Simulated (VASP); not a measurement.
Set up this calculation in VASP 6.6.1, as the native input.

```
Task                   : single point
Functional             : PBE
Potentials or basis    : VASP PAW PBE potentials, release 64 (Zn, S, O)
Cutoff                 : 520 eV
k mesh                 : 10 × 10 × 10
Occupations            : gaussian, width 0.02 eV
Spin                   : no spin polarisation
Dipole correction      : no
Further INCAR settings : ALGO = Normal; EDIFF = 1e-07; NBANDS = 36
```

The structure of Zn3S2O lies in POSCAR:

```
Zn3S2O
1.0
   -1.8287675206      1.8287675206      7.4730474913
    1.8287675206     -1.8287675206      7.4730474913
    1.8287675206      1.8287675206     -7.4730474913
Zn S O
3 2 1
Direct
    0.6871753507      0.6871753507      0.0000000000
    0.3128246493      0.3128246493      0.0000000000
    0.0000000000      0.0000000000      0.0000000000
    0.4063303051      0.9063303051      0.5000000000
    0.0936696949      0.5936696949      0.5000000000
    0.7500000000      0.2500000000      0.5000000000
```

The input as run:

INCAR

```
PREC = Accurate ; ENCUT = 520
EDIFF = 1E-7 ; ISMEAR = 0
SIGMA = 0.02 ; LREAL = False
LASPH = True ; NELM = 60
ALGO = Normal ; ISIF = 2
LWAVE = False ; LCHARG = False
GGA = PE ; NBANDS = 36
```

KPOINTS

```
regular mesh
0
Gamma
  10 10 10
```

Potentials or basis: VASP PAW PBE potentials, release 64 (Zn, S, O).

Run with:

```bash
$ cat potpaw_PBE.64/Zn/POTCAR potpaw_PBE.64/S/POTCAR potpaw_PBE.64/O/POTCAR > POTCAR
$ mpirun -np 1 vasp_std > vasp.out
```

It gave:

```json
{"Pressure": "3.0 GPa", "Largest force": "0.024 eV/Å", "Band gap on the k mesh": "1.19 eV"}
```

Wall time 19 min on 1 thread of Intel(R) Xeon(R) Platinum 8488C (Sapphire Rapids), with other jobs on the host, peak memory 0.68 GiB.
